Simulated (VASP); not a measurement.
# NiO in VASP: a series of runs, part 2 of 2

VASP 6.6.1. The steps go on from the part before.

### 3 Single point, PBE+D3(BJ), non-collinear spin, typed start, spin-orbit coupling

File INCAR:

```
SYSTEM = NiO
  PREC = Accurate
  ENCUT = 520
  EDIFF = 1E-7
  ISMEAR = 0
  SIGMA = 0.05
  LREAL = .FALSE.
  LASPH = .TRUE.
  NELM = 150
  ALGO = Normal
  ISIF = 2
  LWAVE = .FALSE.
  LCHARG = .FALSE.
  LNONCOLLINEAR = .TRUE.
  MAGMOM = 0 0 2 0 0 0
  LORBIT = 11
  LSORBIT = .TRUE.
  GGA_COMPAT = .FALSE.
  LORBMOM = .TRUE.
  LMAXMIX = 4
  GGA = PE
  IVDW = 12
  NBANDS = 28
```

File KPOINTS:

```
Automatic mesh
0
G
  14 14 14
  0 0 0
```

File POSCAR:

```
NiO
1.0
    0.0000000000      2.1084927028      2.1084927028
    2.1084927028      0.0000000000      2.1084927028
    2.1084927028      2.1084927028      0.0000000000
Ni O
1 1
Direct
    0.0000000000      0.0000000000      0.0000000000
    0.5000000000      0.5000000000      0.5000000000
```

Potentials or basis: VASP PAW PBE potentials, release 64 (Ni, O).

Run with:

```sh
cat potpaw_PBE.64/Ni/POTCAR potpaw_PBE.64/O/POTCAR > POTCAR
mpirun -np 1 vasp_ncl > vasp.out
```

OUTCAR:

```text
SYSTEM = NiO
   PREC = Accurate
   ENCUT = 520
   EDIFF = 1E-7
   ISMEAR = 0
   LREAL = .FALSE.
   LASPH = .TRUE.
   NELM = 150
   ISIF = 2
   LNONCOLLINEAR = .TRUE.
   LORBIT = 11
   LSORBIT = .TRUE.
   GGA = PE
   IVDW = 12
 IVDW          = 12

 ion  position               nearest neighbor table
   1  0.000  0.000  0.000-   2 2.11   2 2.11   2 2.11   2 2.11   2 2.11   2 2.11
   2  0.500  0.500  0.500-   1 2.11   1 2.11   1 2.11   1 2.11   1 2.11   1 2.11

  LATTYP: Found a face centered cubic cell.
 ALAT       =     4.2169854056

  Lattice vectors:

 A1 = (   0.0000000000,   2.1084927028,   2.1084927028)
 A2 = (   2.1084927028,   0.0000000000,   2.1084927028)
 A3 = (   2.1084927028,   2.1084927028,   0.0000000000)

Analysis of symmetry for initial positions (statically):
=====================================================================
 Subroutine PRICEL returns:
 Original cell was already a primitive cell.

 Routine SETGRP: Setting up the symmetry group for a
 face centered cubic supercell.

 Subroutine GETGRP returns: Found 48 space group operations
 (whereof 48 operations were pure point group operations)
 out of a pool of 48 trial point group operations.

The static configuration has the point symmetry O_h .

Analysis of symmetry for dynamics (positions and initial velocities):
=====================================================================
 Subroutine PRICEL returns:
 Original cell was already a primitive cell.

 Routine SETGRP: Setting up the symmetry group for a
 face centered cubic supercell.

 Subroutine GETGRP returns: Found 48 space group operations
 (whereof 48 operations were pure point group operations)
 out of a pool of 48 trial point group operations.

The dynamic configuration has the point symmetry O_h .

Analysis of structural, dynamic, and magnetic symmetry:
=====================================================================
 Subroutine PRICEL returns:
 Original cell was already a primitive cell.

 Routine SETGRP: Setting up the symmetry group for a
 face centered cubic supercell.

 Subroutine GETGRP returns: Found  8 space group operations
 (whereof  8 operations were pure point group operations)
 out of a pool of 48 trial point group operations.

The overall configuration has the point symmetry C_4h.

 Subroutine INISYM returns: Found  8 space group operations
 (whereof  8 operations are pure point group operations),
 and found     1 'primitive' translations

----------------------------------------------------------------------------------------

                                     Primitive cell

  volume of cell :      18.7476

  direct lattice vectors                    reciprocal lattice vectors
     0.000000000  2.108492703  2.108492703    -0.237136225  0.237136225  0.237136225
     2.108492703  0.000000000  2.108492703     0.237136225 -0.237136225  0.237136225
     2.108492703  2.108492703  0.000000000     0.237136225  0.237136225 -0.237136225

  length of vectors
     2.981858976  2.981858976  2.981858976     0.410731990  0.410731990  0.410731990

  position of ions in fractional coordinates (direct lattice)
     0.000000000  0.000000000  0.000000000
[... 891 lines left out ...]
  --------------------------------------------------------------------------------------
  -------------------------------------------------------------------------------------
  Total      -0.51336    -0.51336    -0.51670     0.00000     0.00000     0.00000
  in kB     -43.87220   -43.87220   -44.15764     0.00020     0.00000     0.00000
  external pressure =      -43.97 kB  Pullay stress =        0.00 kB

 VOLUME and BASIS-vectors are now :
 -----------------------------------------------------------------------------
  energy-cutoff  :      520.00
  volume of cell :       18.75
      direct lattice vectors                 reciprocal lattice vectors
     0.000000000  2.108492703  2.108492703    -0.237136225  0.237136225  0.237136225
     2.108492703  0.000000000  2.108492703     0.237136225 -0.237136225  0.237136225
     2.108492703  2.108492703  0.000000000     0.237136225  0.237136225 -0.237136225

 POSITION                                       TOTAL-FORCE (eV/Angst)
 -----------------------------------------------------------------------------------
      0.00000      0.00000      0.00000        -0.000000     -0.000000      0.000000
      2.10849      2.10849      2.10849         0.000000      0.000000      0.000000
 -----------------------------------------------------------------------------------
    total drift:                               -0.000000     -0.000000     -0.000000

  FREE ENERGIE OF THE ION-ELECTRON SYSTEM (eV)
  ---------------------------------------------------
  free  energy   TOTEN  =       -12.0110820873 eV

  energy  without entropy=      -12.0095492133  energy(sigma->0) =      -12.01031565

 orbital moment (x)

 # of ion     p       d       tot
 ----------------------------------------
  1         0.000   0.000   0.000
  2         0.000   0.000   0.000
 ----------------------------------------
            0.000   0.000   0.000

 orbital moment (y)

 # of ion     p       d       tot
 ----------------------------------------
  1        -0.000  -0.000  -0.000
  2         0.000   0.000   0.000
 ----------------------------------------
            0.000  -0.000  -0.000

 orbital moment (z)

 # of ion     p       d       tot
 ----------------------------------------
  1         0.000   0.138   0.138
  2        -0.003   0.000  -0.003
 ----------------------------------------
           -0.003   0.138   0.135

 Spin-Orbit-Coupling matrix elements

 Ion:    1  E_soc:     -0.0233939
 l=   1
     0.0000000    -0.0001986    -0.0002008
    -0.0001986     0.0000000    -0.0001986
    -0.0002008    -0.0001986     0.0000000
 l=   2
     0.0000000    -0.0001198     0.0000000    -0.0001198    -0.0042027
    -0.0001198     0.0000000    -0.0024561    -0.0001278    -0.0008083
     0.0000000    -0.0024561     0.0000000    -0.0024561     0.0000000
    -0.0001198    -0.0001278    -0.0024561     0.0000000    -0.0008083
    -0.0042027    -0.0008083     0.0000000    -0.0008083     0.0000000
 l=   3
     0.0000000     0.0000000     0.0000000     0.0000000     0.0000000     0.0000000     0.0000000
     0.0000000     0.0000000     0.0000000     0.0000000     0.0000000     0.0000000     0.0000000
     0.0000000     0.0000000     0.0000000     0.0000000     0.0000000     0.0000000     0.0000000
     0.0000000     0.0000000     0.0000000     0.0000000     0.0000000     0.0000000     0.0000000
     0.0000000     0.0000000     0.0000000     0.0000000     0.0000000     0.0000000     0.0000000
     0.0000000     0.0000000     0.0000000     0.0000000     0.0000000     0.0000000     0.0000000
     0.0000000     0.0000000     0.0000000     0.0000000     0.0000000     0.0000000     0.0000000

 Ion:    2  E_soc:      0.0000683
 l=   1
     0.0000000     0.0000103     0.0000135
     0.0000103     0.0000000     0.0000103
     0.0000135     0.0000103     0.0000000
 l=   2
     0.0000000     0.0000000     0.0000000     0.0000000     0.0000000
     0.0000000     0.0000000     0.0000000     0.0000000     0.0000000
     0.0000000     0.0000000     0.0000000     0.0000000     0.0000000
     0.0000000     0.0000000     0.0000000     0.0000000     0.0000000
     0.0000000     0.0000000     0.0000000     0.0000000     0.0000000
 l=   3
     0.0000000     0.0000000     0.0000000     0.0000000     0.0000000     0.0000000     0.0000000
     0.0000000     0.0000000     0.0000000     0.0000000     0.0000000     0.0000000     0.0000000
     0.0000000     0.0000000     0.0000000     0.0000000     0.0000000     0.0000000     0.0000000
     0.0000000     0.0000000     0.0000000     0.0000000     0.0000000     0.0000000     0.0000000
     0.0000000     0.0000000     0.0000000     0.0000000     0.0000000     0.0000000     0.0000000
     0.0000000     0.0000000     0.0000000     0.0000000     0.0000000     0.0000000     0.0000000
     0.0000000     0.0000000     0.0000000     0.0000000     0.0000000     0.0000000     0.0000000

 total charge

# of ion       s       p       d       tot
------------------------------------------
    1        0.323   0.383   8.227   8.933
    2        1.557   3.409   0.000   4.965
--------------------------------------------------
tot          1.879   3.792   8.227  13.899

 magnetization (x)

# of ion       s       p       d       tot
------------------------------------------
    1        0.000   0.000   0.000   0.000
    2        0.000   0.000   0.000   0.000
--------------------------------------------------
tot          0.000   0.000   0.000   0.000

 magnetization (y)

# of ion       s       p       d       tot
------------------------------------------
    1        0.000   0.000   0.000   0.000
    2        0.000   0.000   0.000   0.000
--------------------------------------------------
tot          0.000   0.000   0.000   0.000

 magnetization (z)

# of ion       s       p       d       tot
------------------------------------------
    1        0.011   0.015   1.422   1.448
    2        0.027   0.242   0.000   0.269
--------------------------------------------------
tot          0.039   0.257   1.422   1.717
```

OSZICAR:

```text
N       E                     dE             d eps       ncg     rms          rms(c)
DAV:   1     0.127251430685E+03    0.12725E+03   -0.72528E+03 22040   0.149E+03
[... 11 lines left out ...]
DAV:  13    -0.114918433940E+02   -0.44925E-04   -0.52303E-04 21520   0.244E-01    0.518E-02
DAV:  14    -0.114918371727E+02    0.62213E-05   -0.68799E-05 26440   0.109E-01    0.204E-02
DAV:  15    -0.114918345349E+02    0.26378E-05   -0.10543E-04 21472   0.107E-01    0.124E-02
DAV:  16    -0.114918289810E+02    0.55539E-05   -0.31958E-05 21404   0.563E-02    0.857E-03
DAV:  17    -0.114918288287E+02    0.15232E-06   -0.48148E-06 21992   0.316E-02    0.362E-03
DAV:  18    -0.114918285593E+02    0.26932E-06   -0.22395E-06 23360   0.187E-02    0.104E-03
DAV:  19    -0.114918285123E+02    0.47028E-07   -0.74975E-07 21444   0.863E-03
   1 F= -.12011082E+02 E0= -.12010316E+02  d E =-.153287E-02  mag=    -0.0000    -0.0000     1.7615
```

Run time: 4.6 min. Hardware: 1 thread of Intel Xeon 6975P-C (Granite Rapids), shared host; peak memory 0.43 GiB.

What came out:

```yaml
Free_energy: -12.0111 eV
Pressure: -4.4 GPa
Net_moment: 1.76 μB per cell
Valence_electrons_inside_the_program's_atomic_spheres: Ni 8.93; O 4.96
Dispersion_energy_per_atom: -0.260 eV
```

Moments on the atoms (μB; x, y, z):
```
Ni  0.00 0.00 1.45
O   0.00 0.00 0.27
```

Caveat: three body term missing; the cell stands under tension; a cell with one magnetic atom can't hold antiferromagnetic order, which such compounds often take.

### 4 Single point, PBE, non-collinear spin, typed start, spin-orbit coupling

File INCAR:

```
SYSTEM = NiO
PREC     = Accurate       ! precision mode
ENCUT    = 520            ! plane-wave cutoff, eV
EDIFF    = 1E-7           ! SCF threshold, eV
ISMEAR   = 0              ! smearing method
SIGMA    = 0.05           ! smearing width, eV
LREAL    = .False.        ! projectors in reciprocal space
LASPH    = .True.         ! aspherical terms in the spheres
NELM     = 150            ! most SCF steps
ALGO     = Normal         ! electronic algorithm
ISIF     = 2              ! what is computed and relaxed
LWAVE    = .False.        ! write WAVECAR
LCHARG   = .True.         ! write CHGCAR
LNONCOLLINEAR= .True.         ! non-collinear magnetism
MAGMOM   = 0 0 2 0 0 0    ! initial moments
LORBIT   = 11             ! projections on sites
LSORBIT  = .True.         ! spin-orbit coupling
GGA_COMPAT= .False.      
LORBMOM  = .True.       
LMAXMIX  = 4              ! l up to which the mixer works
GGA      = PE             ! functional
LVHAR    = .True.       
NBANDS   = 28             ! bands
```

File KPOINTS:

```
Automatic mesh
0
Gamma
  14 14 14
  0 0 0
```

POSCAR is that of step 3.

Run with:

```sh
cat potpaw_PBE.64/Ni/POTCAR potpaw_PBE.64/O/POTCAR > POTCAR
mpirun -np 1 vasp_ncl > vasp.out
```

It took 4.1 min on 1 thread of Intel Xeon 6975P-C (Granite Rapids), shared host; peak memory 0.42 GiB.

The run converged. Its results:

| Quantity | Value |
| --- | --- |
| Free energy | -11.4918 eV |
| Pressure | -0.5 GPa |
| Net moment | 1.76 μB per cell |
| Valence electrons inside the program's atomic spheres | Ni 8.93; O 4.96 |

Moments on the atoms (μB; x, y, z):
```
Ni  0.00 0.00 1.45
O   0.00 0.00 0.27
```

Caveat: a cell with one magnetic atom can't hold antiferromagnetic order, which such compounds often take.

### 5 Summary

| level | cell | pressure (GPa) | moment (μB) |
| --- | --- | --- | --- |
| PBE | a = 2.982, b = 2.982, c = 2.997 Å, angles 59.8, 59.8, 59.7°, 2 atoms | -0.6 | 1.76 |
| PBE+D3(BJ) | a = 2.982 Å, angles 60.0°, 2 atoms | -4.4 | 1.76 |
| PBE | a = 2.982 Å, angles 60.0°, 2 atoms | -0.5 | 1.76 |

Alike in all rows: task single point; potentials or basis VASP PAW PBE potentials, release 64 (Ni, O); spin non-collinear, typed start, SOC; k mesh 14 × 14 × 14; cutoff (eV) 520; smearing gaussian 0.05 eV.

Caveats: a cell with one magnetic atom can't hold antiferromagnetic order, which such compounds often take; three body term missing (at least some runs); the cell stands under tension (at least some runs).

Absolute energies hang on the potentials; compare differences alone.
